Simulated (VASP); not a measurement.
# TiB2 in VASP: further runs, part 2 of 2

VASP 6.6.1. The steps go on from the part before.

**4. Electric field gradients, PBEsol (equal xx and yy strain of -1 %)**

The input, INCAR:

```
SYSTEM = TiB2
ALGO = Normal ; EDIFF = 1E-8
ENCUT = 420 ; GGA = PS
GGA_COMPAT = .FALSE. ; ISIF = 2
ISMEAR = -1 ; LASPH = .TRUE.
LCHARG = .FALSE. ; LEFG = .TRUE.
LREAL = .FALSE. ; LWAVE = .FALSE.
NBANDS = 16 ; NELM = 120
PREC = Accurate ; SIGMA = 0.08
```

The input, KPOINTS:

```
k-points
0
G
  15 15 13
  0 0 0
```

The input, POSCAR:

```
TiB2
1.0
    2.9989062196      0.0000000000      0.0000000000
   -1.4994531098      2.5971289697      0.0000000000
    0.0000000000      0.0000000000      3.2284000000
Ti B
1 2
Direct
    0.0000000000      0.0000000000      0.0000000000
    0.3333333333      0.6666666667      0.5000000000
    0.6666666667      0.3333333333      0.5000000000
```

Potentials or basis: VASP PAW PBE potentials, release 64 (Ti_sv, B).

The run is started by

```
$ cat potpaw_PBE.64/Ti_sv/POTCAR potpaw_PBE.64/B/POTCAR > POTCAR
$ mpirun -np 1 vasp_std > vasp.out
```

OUTCAR:

```text
SYSTEM = TiB2
   EDIFF = 1E-8
   ENCUT = 420
   GGA = PS
   ISIF = 2
   ISMEAR = -1
   LASPH = .TRUE.
   LREAL = .FALSE.
   NELM = 120
   PREC = Accurate

 ion  position               nearest neighbor table
   1  0.000  0.000  0.000-   2 2.37   3 2.37   2 2.37   3 2.37   2 2.37   2 2.37   3 2.37   3 2.37
                             3 2.37   3 2.37   2 2.37   2 2.37
   2  0.333  0.667  0.500-   3 1.73   3 1.73   3 1.73   1 2.37   1 2.37   1 2.37   1 2.37   1 2.37
                             1 2.37
   3  0.667  0.333  0.500-   2 1.73   2 1.73   2 1.73   1 2.37   1 2.37   1 2.37   1 2.37   1 2.37
                             1 2.37

  LATTYP: Found a hexagonal cell.
 ALAT       =     2.9989062196
 C/A-ratio  =     1.0765258276

  Lattice vectors:

 A1 = (   2.9989062196,   0.0000000000,   0.0000000000)
 A2 = (  -1.4994531098,   2.5971289697,   0.0000000000)
 A3 = (   0.0000000000,   0.0000000000,   3.2284000000)

Analysis of symmetry for initial positions (statically):
=====================================================================
 Subroutine PRICEL returns:
 Original cell was already a primitive cell.

 Routine SETGRP: Setting up the symmetry group for a
 hexagonal supercell.

 Subroutine GETGRP returns: Found 24 space group operations
 (whereof 24 operations were pure point group operations)
 out of a pool of 24 trial point group operations.

The static configuration has the point symmetry D_6h.

Analysis of symmetry for dynamics (positions and initial velocities):
=====================================================================
 Subroutine PRICEL returns:
 Original cell was already a primitive cell.

 Routine SETGRP: Setting up the symmetry group for a
 hexagonal supercell.

 Subroutine GETGRP returns: Found 24 space group operations
 (whereof 24 operations were pure point group operations)
 out of a pool of 24 trial point group operations.

The dynamic configuration has the point symmetry D_6h.

 Subroutine INISYM returns: Found 24 space group operations
 (whereof 24 operations are pure point group operations),
 and found     1 'primitive' translations

----------------------------------------------------------------------------------------

                                     Primitive cell

  volume of cell :      25.1445

  direct lattice vectors                    reciprocal lattice vectors
     2.998906220  0.000000000  0.000000000     0.333454909  0.192520281  0.000000000
    -1.499453110  2.597128970  0.000000000     0.000000000  0.385040563  0.000000000
     0.000000000  0.000000000  3.228400000     0.000000000  0.000000000  0.309750960

  length of vectors
     2.998906220  2.998906220  3.228400000     0.385040563  0.385040563  0.309750960

[... 89 lines left out ...]
   ISYM   =      2    0-nonsym 1-usesym 2-fastsym
   POTIM  = 0.5000    time-step for ionic-motion
   TEBEG  =    0.0;   TEEND  =   0.0 temperature during run
   PSTRESS=    0.0 pullay stress
   NELECT =      18.0000    total number of electrons
   NUPDOWN=      -1.0000    fix difference up-down
   EMIN   =  10.00;   EMAX   =-10.00  energy-range for DOS
   EFERMI =   0.00;   METHOD = LEGACY
   ISMEAR =    -1;   SIGMA  =   0.08  broadening in eV -4-tet -1-fermi 0-gaus
   EFERMI_NEDOS =   21; number of points for ismear=-14 and -15
   IALGO  =     38    algorithm
   IMIX   =      4    mixing-type and parameters
     AMIX     =   0.40;   BMIX     =  1.00
     AMIX_MAG =   1.60;   BMIX_MAG =  1.00
  volume/ion in A,a.u.               =       8.38        56.56
  Fermi-wavevector in a.u.,A,eV,Ry     =   1.464483  2.767472 29.180569  2.144711
  Thomas-Fermi vector in A             =   2.580454
   LORBIT       =      0    0 simple, 1 ext, 2 COOP (PROOUT), +10 PAW based schemes
   GGA     = PS    functional components
   LHFCALC =     F    Hartree Fock is set to
   AEXX    =    0.0000 exact exchange contribution
   IVDW    =     0    specifies the selected vdW correction
   LEPSILON=     F    determine dielectric tensor
   LRPA    =     F    only Hartree local field effects (RPA)
 non-spin polarized calculation
  energy-cutoff  :      420.00
  volume of cell :       25.14
 maximum number of plane-waves:       507
 NGX is ok and might be reduce to    20

 number of electron      18.0000004 magnetization

 Free energy of the ion-electron system (eV)
  ---------------------------------------------------
  ext. energy  EPLUGINS =         0.00000000
  ---------------------------------------------------
  free energy    TOTEN  =       -25.78308464 eV

  energy without entropy =      -25.77536714  energy(sigma->0) =      -25.77922589

 E-fermi :  10.1419     XC(G=0): -12.9676

 val. band max:       10.1213018671   @ k =   0.2000   0.2000   0.0769
 cond. band min:      10.1802361986   @ k =   0.0000   0.0000   0.3846
 fundamental gap:      0.0589343315
 Fermi energy:        10.1418960247

 k-point     1 :       0.0000    0.0000    0.0000
  band No.  band energies     occupation
      1     -46.5350      2.00000
      2     -23.0136      2.00000
      3     -22.6576      2.00000
      4     -22.6576      2.00000
      5      -3.4620      2.00000
      6       7.5586      2.00000
[... 433 lines left out ...]
      3     -22.9283      2.00000
      4     -22.8622      2.00000
      5       1.2494      2.00000
      6       1.2707      2.00000
[... 8 lines left out ...]
     15      19.0089      0.00000
     16      20.3930      0.00000

 [... further k-points ...]

------------------------ aborting loop because EDIFF is reached ----------------------------------------

  FORCE on cell =-STRESS in cart. coord.  units (eV):
  Direction    XX          YY          ZZ          XY          YZ          ZX
  --------------------------------------------------------------------------------------
  -------------------------------------------------------------------------------------
  Total        0.5324148      0.5324148     -0.7802504      0.0000000      0.0000000      0.0000000
  in kB       33.9247743     33.9247743    -49.7165337      0.0000000      0.0000000      0.0000000
  external PRESSURE =       6.0443383 kB  Pullay stress =       0.0000000 kB

 VOLUME and BASIS-vectors are now :
 -----------------------------------------------------------------------------
  energy-cutoff  :      420.00
  volume of cell :       25.14
      direct lattice vectors                 reciprocal lattice vectors
     2.998906220  0.000000000  0.000000000     0.333454909  0.192520281  0.000000000
    -1.499453110  2.597128970  0.000000000     0.000000000  0.385040563  0.000000000
     0.000000000  0.000000000  3.228400000     0.000000000  0.000000000  0.309750960

 POSITION                                       TOTAL-FORCE (eV/Angst)
 -----------------------------------------------------------------------------------
      0.00000      0.00000      0.00000         0.000000      0.000000      0.000000
     -0.00000      1.73142      1.61420         0.000000      0.000000      0.000000
      1.49945      0.86571      1.61420        -0.000000      0.000000      0.000000
 -----------------------------------------------------------------------------------
    total drift:                               -0.000000      0.000000      0.000000

  FREE ENERGIE OF THE ION-ELECTRON SYSTEM (eV)
  ---------------------------------------------------
  free  energy   TOTEN  =       -25.7830846405 eV

  energy  without entropy=      -25.7753671440  energy(sigma->0) =      -25.77922589

 Electric field gradients (V/A^2)
---------------------------------------------------------------------
 ion       V_xx      V_yy      V_zz      V_xy      V_xz      V_yz
---------------------------------------------------------------------
   1     -10.152   -10.151    20.303     0.001     0.000    -0.000
   2      -2.564    -2.564     5.128    -0.000     0.000    -0.000
   3      -2.564    -2.564     5.128    -0.000     0.000    -0.000
---------------------------------------------------------------------

 Electric field gradients after diagonalization (V/A^2)
 (convention: |V_zz| > |V_xx| > |V_yy|)
----------------------------------------------------------------------
 ion       V_xx      V_yy      V_zz     asymmetry (V_yy - V_xx)/ V_zz
----------------------------------------------------------------------
   1     -10.152   -10.150    20.303       0.000
   2      -2.564    -2.564     5.128       0.000
   3      -2.564    -2.564     5.128       0.000
----------------------------------------------------------------------

           NMR quadrupolar parameters

 Cq : quadrupolar parameter    Cq=e*Q*V_zz/h
 eta: asymmetry parameters     (V_yy - V_xx)/ V_zz
 Q  : nuclear electric quadrupole moment in mb (millibarn)
----------------------------------------------------------------------
 ion       Cq(MHz)       eta       Q (mb)
----------------------------------------------------------------------
   1       0.049       0.000       1.000
   2       0.012       0.000       1.000
   3       0.012       0.000       1.000
----------------------------------------------------------------------
```

Run time: 57 s. Hardware: 1 thread of Intel Xeon 8481C, shared host; peak memory 0.17 GiB.

Results:

```
Free energy                             : -25.7831 eV
Pressure                                : 0.6 GPa
Band gap on the k mesh                  : zero (bands 9 and 10 overlap by 0.46 eV)
Largest electric field gradient by atom : Ti +20.3; B +5.1 V/Å²
```

Levels at points of the mesh, in eV from the Fermi level:
```
           k point  band 7  band 8  band 9  band 10  band 11  band 12
(0.00, 0.00, 0.00)   -2.58   -2.44   -2.24     1.93     1.93     3.70
```

Electric field gradients, principal values (V/Å²):
```csv
atom,least,middle,greatest (by size)
1 Ti,-10.150,-10.152,20.303
2 B,-2.564,-2.564,5.128
3 B,-2.564,-2.564,5.128
```

Caveat: the cell differs from its parent crystal (equal xx and yy strain of -1 %); the stress differs along the axes, from -5 to 3 GPa; without QUAD_EFG the Cq values of the log hold for a quadrupole moment of 1 mb, not for the nuclei; the PAW data sets were made with another functional, which shifts forces and pressure a little.

**5. Overview**

```csv
cell,cutoff (eV),gap on the mesh (eV),pressure (GPa)
"a = 3.120, b = 3.120, c = 3.228 Å, angles 90.0, 90.0, 120.0°, 3 atoms",420,none,-18.9
"a = 3.030, b = 3.055, c = 3.229 Å, angles 90.4, 91.1, 120.9°, 3 atoms",520,none,-4.4
"a = 2.999, b = 2.999, c = 3.228 Å, angles 90.0, 90.0, 120.0°, 3 atoms",420,none,0.6
```

Alike in all rows: task electric field gradients; level PBEsol; potentials or basis VASP PAW PBE potentials, release 64 (Ti_sv, B); no spin polarisation; k mesh 15 × 15 × 13; smearing fermi-dirac 0.08 eV.

Caveats: the PAW data sets were made with another functional, which shifts forces and pressure a little; the stress differs along the axes, from -23 to -12 GPa (at least some runs); the cell stands under tension (at least some runs); the stress differs along the axes, from -5 to 3 GPa (at least some runs).

Absolute energies hang on the potentials; compare differences alone.

The gap in the log of VASP goes by the Fermi energy; the results here count the filled bands.